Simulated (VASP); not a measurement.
# CoSn (F-43m) in VASP: a series of runs

The runs below take CoSn through single point, relaxation of cell and atoms, with PBE.

Program: VASP 6.6.1. These are calculated values, not measurements. Logs are shortened: lines on timing, memory, paths and dates and some standing lists are left out, and cuts for length are marked.

## Step 1: The cell of the first run

Symmetry: F-43m, No. 216, cubic system. The conventional cell has a = 5.728 Å, b = 5.728 Å, c = 5.728 Å, α = 90.00°, β = 90.00°, γ = 90.00°. Within 3.3 Å of Co (site symmetry -43m) lie 4 Sn at 2.48 Å. Within 3.3 Å of Sn (site symmetry -43m) lie 4 Co at 2.48 Å.

## Step 2: Single point, PBE

The input, INCAR:

```
SYSTEM = CoSn
ALGO     = Fast           ! electronic algorithm
EDIFF    = 1E-6           ! SCF threshold, eV
ENCUT    = 520            ! plane-wave cutoff, eV
GGA      = PE             ! functional
ISIF     = 2              ! what is computed and relaxed
ISMEAR   = 0              ! smearing method
LASPH    = .True.         ! aspherical terms in the spheres
LCHARG   = .False.        ! write CHGCAR
LREAL    = .False.        ! projectors in reciprocal space
LWAVE    = .False.        ! write WAVECAR
NBANDS   = 18             ! bands
NELM     = 60             ! most SCF steps
PREC     = Accurate       ! precision mode
SIGMA    = 0.1            ! smearing width, eV
```

The input, KPOINTS:

```
k-points
0
Gamma
  6 6 6
  0 0 0
```

The input, POSCAR:

```
CoSn
1.0
    0.0000000000      2.8638362972      2.8638362972
    2.8638362972      0.0000000000      2.8638362972
    2.8638362972      2.8638362972      0.0000000000
Co Sn
1 1
Direct
    0.0000000000      0.0000000000      0.0000000000
    0.7500000000      0.7500000000      0.7500000000
```

Potentials or basis: VASP PAW PBE potentials, release 64 (Co, Sn_d).

Command:

```
$ cat potpaw_PBE.64/Co/POTCAR potpaw_PBE.64/Sn_d/POTCAR > POTCAR
$ mpirun -np 1 vasp_std > vasp.out
```

OUTCAR:

```text
SYSTEM = CoSn
   EDIFF = 1E-6
   ENCUT = 520
   GGA = PE
   ISIF = 2
   ISMEAR = 0
   LASPH = .True.
   LREAL = .False.
   NELM = 60
   PREC = Accurate

 ion  position               nearest neighbor table
   1  0.000  0.000  0.000-   2 2.48   2 2.48   2 2.48   2 2.48
   2  0.750  0.750  0.750-   1 2.48   1 2.48   1 2.48   1 2.48

  LATTYP: Found a face centered cubic cell.
 ALAT       =     5.7276725944

  Lattice vectors:

 A1 = (   0.0000000000,   2.8638362972,   2.8638362972)
 A2 = (   2.8638362972,   0.0000000000,   2.8638362972)
 A3 = (   2.8638362972,   2.8638362972,   0.0000000000)

Analysis of symmetry for initial positions (statically):
=====================================================================
 Subroutine PRICEL returns:
 Original cell was already a primitive cell.

 Routine SETGRP: Setting up the symmetry group for a
 face centered cubic supercell.

 Subroutine GETGRP returns: Found 24 space group operations
 (whereof 24 operations were pure point group operations)
 out of a pool of 48 trial point group operations.

The static configuration has the point symmetry T_d .

Analysis of symmetry for dynamics (positions and initial velocities):
=====================================================================
 Subroutine PRICEL returns:
 Original cell was already a primitive cell.

 Routine SETGRP: Setting up the symmetry group for a
 face centered cubic supercell.

 Subroutine GETGRP returns: Found 24 space group operations
 (whereof 24 operations were pure point group operations)
 out of a pool of 48 trial point group operations.

The dynamic configuration has the point symmetry T_d .

 Subroutine INISYM returns: Found 24 space group operations
 (whereof 24 operations are pure point group operations),
 and found     1 'primitive' translations

----------------------------------------------------------------------------------------

                                     Primitive cell

  volume of cell :      46.9758

  direct lattice vectors                    reciprocal lattice vectors
     0.000000000  2.863836297  2.863836297    -0.174590985  0.174590985  0.174590985
     2.863836297  0.000000000  2.863836297     0.174590985 -0.174590985  0.174590985
     2.863836297  2.863836297  0.000000000     0.174590985  0.174590985 -0.174590985

  length of vectors
     4.050076132  4.050076132  4.050076132     0.302400457  0.302400457  0.302400457

  position of ions in fractional coordinates (direct lattice)
     0.000000000  0.000000000  0.000000000
     0.750000000  0.750000000  0.750000000

  ion indices of the primitive-cell ions
   primitive index   ion index
                 1           1
                 2           2

----------------------------------------------------------------------------------------

 KPOINTS: k-points

Automatic generation of k-mesh.
 Grid dimensions read from file:
 generate k-points for:    6    6    6

 Generating k-lattice:

  Cartesian coordinates                     Fractional coordinates (reciprocal lattice)
    -0.029098497  0.029098497  0.029098497     0.166666667  0.000000000  0.000000000
     0.029098497 -0.029098497  0.029098497     0.000000000  0.166666667  0.000000000
     0.029098497  0.029098497 -0.029098497     0.000000000  0.000000000  0.166666667

  Length of vectors
     0.050400076  0.050400076  0.050400076

  Shift w.r.t. Gamma in fractional coordinates (k-lattice)
     0.000000000  0.000000000  0.000000000

 Subroutine IBZKPT returns following result:
 ===========================================

 Found     16 irreducible k-points:

 Following reciprocal coordinates:
            Coordinates               Weight
  0.000000  0.000000  0.000000      1.000000
  0.166667  0.000000  0.000000      8.000000
  0.333333  0.000000  0.000000      8.000000
  0.500000  0.000000  0.000000      4.000000
  0.166667  0.166667  0.000000      6.000000
  0.333333  0.166667  0.000000     24.000000
[... 8 lines left out ...]
 -0.333333  0.333333  0.166667     24.000000
 -0.333333  0.500000  0.166667     12.000000
   k-points           NKPTS =     16   k-points in BZ     NKDIM =     16   number of bands    NBANDS=     18
   number of dos      NEDOS =    301   number of ions     NIONS =      2
   total plane-waves  NPLWV =  27000
   dimension x,y,z NGX =    30 NGY =   30 NGZ =   30
   dimension x,y,z NGXF=    60 NGYF=   60 NGZF=   60
   ions per type =               1   1
   NGX,Y,Z   is equivalent  to a cutoff of  12.31, 12.31, 12.31 a.u.
   NGXF,Y,Z  is equivalent  to a cutoff of  24.63, 24.63, 24.63 a.u.
 SYSTEM =  CoSn
   PREC   = accura    normal or accurate (medium, high low for compatibility)
   ISTART =      0    job   : 0-new  1-cont  2-samecut
   ICHARG =      2    charge: 1-file 2-atom 10-const
   ISPIN  =      1    spin polarized calculation?
   LNONCOLLINEAR =      F non collinear calculations
   LSORBIT =      F    spin-orbit coupling
   LASPH  =      T    aspherical Exc in radial PAW
   ENCUT  =  520.0 eV  38.22 Ry    6.18 a.u.   7.53  7.53  7.53*2*pi/ulx,y,z
   NELM   =     60;   NELMIN=  2; NELMDL= -5     # of ELM steps
   EDIFF  = 0.1E-05   stopping-criterion for ELM
   LREAL  =      F    real-space projection
[... 7 lines left out ...]
   TEBEG  =    0.0;   TEEND  =   0.0 temperature during run
   PSTRESS=    0.0 pullay stress
   NELECT =      23.0000    total number of electrons
   NUPDOWN=      -1.0000    fix difference up-down
   EMIN   =  10.00;   EMAX   =-10.00  energy-range for DOS
   EFERMI =   0.00;   METHOD = LEGACY
   ISMEAR =     0;   SIGMA  =   0.10  broadening in eV -4-tet -1-fermi 0-gaus
   EFERMI_NEDOS =   21; number of points for ismear=-14 and -15
   IALGO  =     68    algorithm
   IMIX   =      4    mixing-type and parameters
     AMIX     =   0.40;   BMIX     =  1.00
     AMIX_MAG =   1.60;   BMIX_MAG =  1.00
  volume/ion in A,a.u.               =      23.49       158.50
  Fermi-wavevector in a.u.,A,eV,Ry     =   1.290306  2.438324 22.652184  1.664889
  Thomas-Fermi vector in A             =   2.422145
   LORBIT       =      0    0 simple, 1 ext, 2 COOP (PROOUT), +10 PAW based schemes
   GGA     = PE    functional components
   LHFCALC =     F    Hartree Fock is set to
   AEXX    =    0.0000 exact exchange contribution
   IVDW    =     0    specifies the selected vdW correction
   LEPSILON=     F    determine dielectric tensor
   LRPA    =     F    only Hartree local field effects (RPA)
 non-spin polarized calculation
 RMM-DIIS sequential band-by-band and
 Gauss-broadening in eV      SIGMA  =   0.10
  energy-cutoff  :      520.00
  volume of cell :       46.98
 maximum number of plane-waves:      1283
   NGX = 15   NGY = 15   NGZ = 15

 number of electron      22.9999987 magnetization

 Free energy of the ion-electron system (eV)
  ---------------------------------------------------
  ext. energy  EPLUGINS =         0.00000000
  ---------------------------------------------------
  free energy    TOTEN  =        -9.41482465 eV

  energy without entropy =       -9.40630507  energy(sigma->0) =       -9.41056486

 E-fermi :   5.5504     XC(G=0):  -9.9614

 val. band max:        5.5310982952   @ k =  -0.3333   0.1667   0.0000
 cond. band min:       5.6083056702   @ k =  -0.3333   0.3333   0.0000
 fundamental gap:      0.0772073750
 Fermi energy:         5.5504128599

 k-point     1 :       0.0000    0.0000    0.0000
  band No.  band energies     occupation
      1     -15.1450      2.00000
      2     -15.1450      2.00000
      3     -15.1450      2.00000
      4     -15.0929      2.00000
      5     -15.0929      2.00000
      6      -3.3893      2.00000
[... 10 lines left out ...]
     17      12.9101      0.00000
     18      12.9101      0.00000

 k-point     2 :       0.1667    0.0000    0.0000
  band No.  band energies     occupation
      1     -15.1451      2.00000
      2     -15.1418      2.00000
      3     -15.1418      2.00000
      4     -15.0920      2.00000
      5     -15.0920      2.00000
      6      -3.0501      2.00000
[... 10 lines left out ...]
     17      13.7439      0.00000
     18      14.9100      0.00000

 k-point     3 :       0.3333    0.0000    0.0000
  band No.  band energies     occupation
      1     -15.1454      2.00000
      2     -15.1365      2.00000
      3     -15.1365      2.00000
      4     -15.0891      2.00000
      5     -15.0891      2.00000
      6      -2.1437      2.00000
[... 10 lines left out ...]
     17      13.8355      0.00000
     18      14.8625      0.00000

 k-point     4 :       0.5000    0.0000    0.0000
  band No.  band energies     occupation
      1     -15.1456      2.00000
      2     -15.1344      2.00000
      3     -15.1344      2.00000
      4     -15.0870      2.00000
      5     -15.0870      2.00000
      6      -1.4255      2.00000
[... 10 lines left out ...]
     17      13.6005      0.00000
     18      14.4948      0.00000

 k-point     5 :       0.1667    0.1667    0.0000
  band No.  band energies     occupation
      1     -15.1497      2.00000
      2     -15.1382      2.00000
      3     -15.1382      2.00000
      4     -15.0955      2.00000
      5     -15.0884      2.00000
      6      -2.9359      2.00000
[... 10 lines left out ...]
     17      15.2307      0.00000
     18      15.2325      0.00000

 k-point     6 :       0.3333    0.1667    0.0000
  band No.  band energies     occupation
      1     -15.1505      2.00000
      2     -15.1335      2.00000
      3     -15.1320      2.00000
      4     -15.0959      2.00000
      5     -15.0847      2.00000
      6      -2.2058      2.00000
[... 139 lines left out ...]
 k-point    13 :       0.5000    0.5000    0.0000
  band No.  band energies     occupation
      1     -15.1634      2.00000
      2     -15.1173      2.00000
      3     -15.1173      2.00000
      4     -15.1051      2.00000
      5     -15.0749      2.00000
      6      -0.6357      2.00000
[... 10 lines left out ...]
     17      20.7336      0.00000
     18      20.7771      0.00000

 k-point    14 :       0.5000    0.3333    0.1667
  band No.  band energies     occupation
      1     -15.1492      2.00000
      2     -15.1326      2.00000
      3     -15.1252      2.00000
      4     -15.0963      2.00000
      5     -15.0828      2.00000
      6      -1.4188      2.00000
[... 10 lines left out ...]
     17      14.5804      0.00000
     18      18.1310      0.00000

 k-point    15 :      -0.3333    0.3333    0.1667
  band No.  band energies     occupation
      1     -15.1416      2.00000
      2     -15.1389      2.00000
      3     -15.1220      2.00000
      4     -15.0946      2.00000
      5     -15.0836      2.00000
      6      -0.8580      2.00000
[... 10 lines left out ...]
     17      16.0526      0.00000
     18      16.3823      0.00000

 k-point    16 :      -0.3333    0.5000    0.1667
  band No.  band energies     occupation
      1     -15.1521      2.00000
      2     -15.1290      2.00000
      3     -15.1178      2.00000
      4     -15.0995      2.00000
      5     -15.0797      2.00000
      6      -0.6122      2.00000
[... 10 lines left out ...]
     17      16.6125      0.00000
     18      17.0481      0.00000

------------------------ aborting loop because EDIFF is reached ----------------------------------------

  FORCE on cell =-STRESS in cart. coord.  units (eV):
  Direction    XX          YY          ZZ          XY          YZ          ZX
  --------------------------------------------------------------------------------------
  -------------------------------------------------------------------------------------
  Total       -0.0469632     -0.0469632     -0.0469632      0.0000000     -0.0000000      0.0000000
  in kB       -1.6017465     -1.6017465     -1.6017465      0.0000000     -0.0000000      0.0000000
  external PRESSURE =      -1.6017465 kB  Pullay stress =       0.0000000 kB

 VOLUME and BASIS-vectors are now :
 -----------------------------------------------------------------------------
  energy-cutoff  :      520.00
  volume of cell :       46.98
      direct lattice vectors                 reciprocal lattice vectors
     0.000000000  2.863836297  2.863836297    -0.174590985  0.174590985  0.174590985
     2.863836297  0.000000000  2.863836297     0.174590985 -0.174590985  0.174590985
     2.863836297  2.863836297  0.000000000     0.174590985  0.174590985 -0.174590985

 POSITION                                       TOTAL-FORCE (eV/Angst)
 -----------------------------------------------------------------------------------
      0.00000      0.00000      0.00000         0.000000      0.000000      0.000000
      4.29575      4.29575      4.29575        -0.000000     -0.000000     -0.000000
 -----------------------------------------------------------------------------------
    total drift:                                0.000001      0.000001      0.000001

  FREE ENERGIE OF THE ION-ELECTRON SYSTEM (eV)
  ---------------------------------------------------
  free  energy   TOTEN  =        -9.4148246473 eV

  energy  without entropy=       -9.4063050724  energy(sigma->0) =       -9.41056486
```

Wall time 9 s (1 thread of Intel Xeon 6975P-C (Granite Rapids), shared host); peak memory 0.16 GiB.

Results:

```yaml
Free_energy: -9.4148 eV
Pressure: -0.2 GPa
Band_gap_on_the_k_mesh: zero (an odd number of electrons rules out a gap without spin polarisation)
```

Levels at points of the mesh, in eV from the Fermi level:
```
           k point  band 7  band 8  band 9  band 10  band 11  band 12  band 13  band 14  band 15  band 16
(0.00, 0.00, 0.00)   -1.48   -1.48   -1.48    -0.55    -0.55     5.51     5.51     5.51     7.27     7.36
(0.50, 0.00, 0.00)   -3.43   -1.34   -1.34    -0.50    -0.50    -0.37     3.44     3.44     6.55     8.05
(0.50, 0.50, 0.00)   -3.37   -0.84   -0.84    -0.75    -0.48    -0.20     0.85     0.85     5.09     5.37
```

Caveat: spin-orbit coupling is left out, which moves the levels of the heavy elements; the run has no spin polarisation. Spin polarisation is off, so any magnetic state and its effect on volume and gap are missing.

## Step 3: Relaxation of cell and atoms, PBE

This run uses another cell than the first one, of 17.60 Å³/atom.

The input, INCAR:

```
SYSTEM = CoSn
ALGO = Normal
EDIFF = 1E-6
EDIFFG = -0.04
ENCUT = 600
GGA = PE
IBRION = 2
ISIF = 3
ISMEAR = 0
LASPH = .True.
LCHARG = .False.
LREAL = .False.
LWAVE = .False.
NELM = 100
NSW = 90
PREC = Accurate
SIGMA = 0.1
```

KPOINTS is that of step 2.

The input, POSCAR:

```
CoSn
1.0
    0.0000000000      2.6010990695      2.6010990695
    2.6010990695      0.0000000000      2.6010990695
    2.6010990695      2.6010990695      0.0000000000
Co Sn
1 1
Direct
    0.0000000000      0.0000000000      0.0000000000
    0.7500000000      0.7500000000      0.7500000000
```

Potentials or basis: VASP PAW PBE potentials, release 64 (Co, Sn_d).

Command:

```
$ cat potpaw_PBE.64/Co/POTCAR potpaw_PBE.64/Sn_d/POTCAR > POTCAR
$ mpirun -np 1 vasp_std > vasp.out
```

Wall time 26 s (1 thread of Intel Xeon 6975P-C (Granite Rapids), shared host); peak memory 0.17 GiB.

Results (log left out):

- Free energy: -9.4114 eV
- Relaxed volume: 23.51 Å³/atom
- Relaxed cell: a = 4.051 Å, b = 4.051 Å, c = 4.051 Å, α = 60.00°, β = 60.00°, γ = 60.00°
- Space group after relaxing (to 0.1 Å): F-43m (No. 216)
- Energy gained by relaxing: 543.8 meV/atom
- Ionic steps: 4
- Pressure after relaxing: 0.0 GPa
- Band gap on the k mesh: zero (an odd number of electrons rules out a gap without spin polarisation)

Step by step:
| step | energy change (eV) | largest force (eV/Å) | pressure (GPa) | volume (Å³) |
| --- | --- | --- | --- | --- |
| 1 | 0.0000 | 0.0000 | 38.65 | 35.20 |
| 2 | -0.5019 | 0.0000 | -10.00 | 61.56 |
| 3 | -1.0871 | 0.0000 | -0.61 | 47.29 |
| 4 | -1.0876 | 0.0000 | -0.05 | 47.01 |

Final structure:
```cif
data_structure
_symmetry_space_group_name_H-M 'P 1'
_symmetry_Int_Tables_number 1
_cell_length_a 4.0512
_cell_length_b 4.0512
_cell_length_c 4.0512
_cell_angle_alpha 60.000
_cell_angle_beta 60.000
_cell_angle_gamma 60.000
_cell_volume 47.01
loop_
_atom_site_label
_atom_site_type_symbol
_atom_site_fract_x
_atom_site_fract_y
_atom_site_fract_z
_atom_site_occupancy
Co1 Co 0.00000 0.00000 0.00000 1
Sn1 Sn 0.75000 0.75000 0.75000 1
```

Levels at points of the mesh, in eV from the Fermi level:
```tsv
k point	band 9	band 10	band 11	band 12	band 13	band 14
(0.00, 0.00, 0.00)	-1.48	-0.55	-0.55	5.51	5.51	5.51
(0.50, 0.00, 0.00)	-1.34	-0.50	-0.50	-0.37	3.44	3.44
(0.50, 0.50, 0.00)	-0.84	-0.75	-0.48	-0.20	0.85	0.85
```

Caveat: the volume moved by over 15 % at a fixed basis, so the end points are rough; spin-orbit coupling is left out, which moves the levels of the heavy elements; the run has no spin polarisation. Spin polarisation is off, so any magnetic state and its effect on volume and gap are missing.

[end of part 1 of 2]

The gap in the log of VASP goes by the Fermi energy; the results here count the filled bands.